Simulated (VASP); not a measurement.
Wanted: the native input for a VASP 6.6.1 run.

```yaml
Task: single point
Functional: PBE
Potentials_or_basis: VASP PAW PBE potentials, release 64 (Y_sv, N)
Cutoff: 600 eV
k_mesh: 4 × 4 × 4
Occupations: gaussian, width 0.01 eV
Spin: no spin polarisation
Dipole_correction: no
Further_INCAR_settings: ALGO = Normal; EDIFF = 1e-06; NBANDS = 15
```

The structure of YN lies in POSCAR:

```
YN
1.0
    0.0000000000      2.5283729990      2.5283729990
    2.5283729990      0.0000000000      2.5283729990
    2.5283729990      2.5283729990      0.0000000000
Y N
1 1
Direct
    0.0000000000      0.0000000000      0.0000000000
    0.2500000000      0.2500000000      0.2500000000
```

This cell differs from its parent crystal: strain -4.0%.

One way to write it, as run:

INCAR

```
SYSTEM = YN
PREC = Accurate
ENCUT = 600
EDIFF = 1E-6
ISMEAR = 0
SIGMA = 0.01
LREAL = .FALSE.
LASPH = .TRUE.
NELM = 120
ALGO = Normal
ISIF = 2
LWAVE = .FALSE.
LCHARG = .FALSE.
GGA = PE
NBANDS = 15
GGA_COMPAT = .FALSE.
```

KPOINTS

```
regular mesh
0
G
  4 4 4
  0 0 0
```

Potentials or basis: VASP PAW PBE potentials, release 64 (Y_sv, N).

Command:

```sh
$ cat potpaw_PBE.64/Y_sv/POTCAR potpaw_PBE.64/N/POTCAR > POTCAR
$ mpirun -np 1 vasp_std > vasp.out
```

Results of the run:

- Pressure: 17.7 GPa
- Band gap on the k mesh: 2.31 eV, indirect (the least direct gap lies 0.9 meV higher)

Caveat: the k points lie up to 0.54 Å⁻¹ apart; the cell differs from its parent crystal (strain -4.0%).

Wall time 5.1 s on 1 thread of Intel(R) Xeon(R) 6975P-C (Granite Rapids), with other jobs on the host, peak memory 0.18 GiB.
